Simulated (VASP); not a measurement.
Zn: single point with PBEsol

Zn:

```xyz
2
Lattice="2.5927 0.0000 0.0000 -1.2963 2.2453 0.0000 0.0000 0.0000 4.8951" Properties=species:S:1:pos:R:3 pbc="T T T"
Zn    0.0000    1.4969    1.2238
Zn    1.2963    0.7484    3.6713
```

* Program: VASP 6.6.1
* Task: single point
* Functional: PBEsol
* Potentials or basis: VASP PAW PBE potentials, release 64 (Zn)
* Cutoff: 500 eV
* k mesh: 15 × 15 × 7
* Occupations: gaussian, width 0.1 eV
* Spin: no spin polarisation

| Quantity | Value |
| --- | --- |
| Pressure | 0.5 GPa |
| Band gap on the k mesh | zero (bands 12 and 13 overlap by 4.90 eV) |

Stress tensor (GPa, compression positive):
```
0.07 0.00 0.00
0.00 0.07 0.00
0.00 0.00 1.38
```

Levels at points of the mesh, in eV from the Fermi level:
| k point | band 8 | band 9 | band 10 | band 11 | band 12 | band 13 | band 14 | band 15 | band 16 | band 17 |
| --- | --- | --- | --- | --- | --- | --- | --- | --- | --- | --- |
| (0.00, 0.00, 0.00) | -7.46 | -7.46 | -7.25 | -7.25 | -4.15 | -3.26 | 13.54 | 17.37 | 18.56 | 18.56 |

It took 36 s on 1 thread of Intel(R) Xeon(R) Processor (Emerald Rapids), on a shared host, peak memory 0.17 GiB.

Caveat: the PAW data sets were made with another functional, which shifts forces and pressure a little.
